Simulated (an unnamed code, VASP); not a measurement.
## SnO: VASP beside the unnamed code

Contents of INCAR:

```
SYSTEM = SnO
  PREC = Accurate
  ENCUT = 520
  EDIFF = 1E-7
  ISMEAR = 0
  SIGMA = 0.05
  LREAL = .False.
  LASPH = .True.
  NELM = 100
  ALGO = Normal
  ISIF = 2
  LWAVE = .False.
  LCHARG = .True.
  LDIPOL = .True.
  IDIPOL = 3
  DIPOL = 0.5 0.5 0.403
  GGA = PE
  IVDW = 12
  LELF = .True.
  LVHAR = .True.
  LVACPOTAV = .True.
  NBANDS = 50
```

File KPOINTS:

```
Automatic mesh
0
Gamma
  7 7 1
  0 0 0
```

File POSCAR:

```
SnO
1.0
    3.8201635894      0.0000000000      0.0000000000
    0.0000000000      3.8201635894      0.0000000000
    0.0000000000      0.0000000000     22.2260803631
Sn O
4 4
Direct
    0.7500000000      0.2500000000      0.2024648488
    0.2500000000      0.7500000000      0.3087831984
    0.2500000000      0.8750000000      0.4977503906
   -0.2500000000      1.3750000000      0.6040687401
    0.2500000000      0.2500000000      0.2556240236
    0.7500000000      0.7500000000      0.2556240236
   -0.2500000000      0.8750000000      0.5509095654
    0.2500000000      1.3750000000      0.5509095654
```

Input for the unnamed code:

```yaml
crystal:
  lattice:
    - [3.8201635894, 0.0, 0.0]
    - [0.0, 3.8201635894, 0.0]
    - [0.0, 0.0, 22.2260803631]
  atoms:
    - { symbol: Sn, position: [0.75, 0.25, 0.2024648488] }
    - { symbol: O, position: [0.25, 0.25, 0.2556240236] }
    - { symbol: O, position: [0.75, 0.75, 0.2556240236] }
    - { symbol: Sn, position: [0.25, 0.75, 0.3087831984] }
    - { symbol: Sn, position: [0.25, 0.875, 0.4977503906] }
    - { symbol: O, position: [-0.25, 0.875, 0.5509095654] }
    - { symbol: O, position: [0.25, 1.375, 0.5509095654] }
    - { symbol: Sn, position: [-0.25, 1.375, 0.6040687401] }
basis:
  ecutwfc: 420
kpoints:
  mp_grid: { grid: [7, 7, 1] }
hamiltonian:
  xc: pbe
  pseudopotentials: { kind: paw, paw: { folder: soft_1 } }
  dispersion: d3bj
scf:
  occupations: { method: gaussian, width: 0.05 }
output:
  forces: true
  eigenvalues: true
efield:
  axis: 3
  dipole_correction: true
  ramp_width: 0.04
```

Alike in both runs: task single point; functional PBE; dispersion D3(BJ); k mesh 7 × 7 × 1; occupations gaussian, width 0.05 eV; no spin polarisation.

|  | VASP | unnamed code |
| --- | --- | --- |
| version | VASP 6.6.1 | unnamed code |
| potentials or method | VASP PAW PBE potentials, release 64 (Sn_d, O) | scalar-relativistic, plane waves, PAW |
| plane-wave cutoff (eV) | 520 | 420 |
| valence electrons in the cell | 80 | 80 |

|  | VASP | unnamed code | unnamed code less VASP |
| --- | --- | --- | --- |
| gap on the k mesh at the Fermi level (eV) | 2.41 | 2.42 | +0.007 |
| least direct gap on the mesh (eV) | 2.55 | 2.59 | +0.042 |
| rms of the force components (eV/Å) | 0.028 | 0.020 | -0.0075 |

How long it took:

- unnamed code: 12 s of wall time on 2 threads of an AMD EPYC 7R43 (Zen 3), started by `dft run input.yaml --threads 2 --pin off --max-ram 6144MiB --backend cpu --events-out ev --progress --plain --runs-dir out`.

Each time is that of a single run on a shared host, so it is rough. A time includes anything else that the run computed. The unnamed code was a development build.
